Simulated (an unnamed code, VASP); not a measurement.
## Os: VASP beside the unnamed code

```
CELL_PARAMETERS angstrom
2.71752 0.00000 0.00000
-1.35876 2.35345 0.00000
0.00000 0.00000 4.28446
ATOMIC_POSITIONS crystal
Os 0.33333 0.66667 0.25000
Os 0.66667 0.33333 0.75000
```

Alike in both runs: task single point; functional LDA; k mesh 5 × 5 × 3; occupations fermi-dirac, width 0.1 eV; no spin polarisation.

```csv
,VASP,unnamed code
version,VASP 6.6.1,unnamed code
potentials or method,"VASP PAW LDA potentials, release 64 (Os), cutoff 520 eV","plane waves (420 eV) with PAW, scalar-relativistic"
valence electrons in the cell,16,32
```

```tsv
	VASP	unnamed code	unnamed code less VASP
pressure (GPa)	2.2	1.3	-0.96
traceless stress, the component that is largest in VASP (GPa)	7.24	7.51	+0.278
```

LDA's correlation is that of Perdew and Zunger in VASP and of Perdew and Wang (1992) in the unnamed code. VASP's potentials hold 16 valence electrons a cell and the unnamed code's 32, so a difference there can come from the potentials and not from the codes.

The k mesh is coarse, so the values compare programs but aren't converged. Neither program's run includes spin-orbit coupling.

How long it took:

- unnamed code: 0.32 s of wall time on 2 threads of an Arm Neoverse V2, started by `dft run input.yaml --threads 2 --pin off --max-ram 5120MiB --backend cpu --events-out ev --progress --plain --runs-dir out`.

Each time is that of a single run on a host shared with other jobs, which can slow it. A time includes anything else that the run computed. The unnamed code was a development build. These times show the scale of the cost.
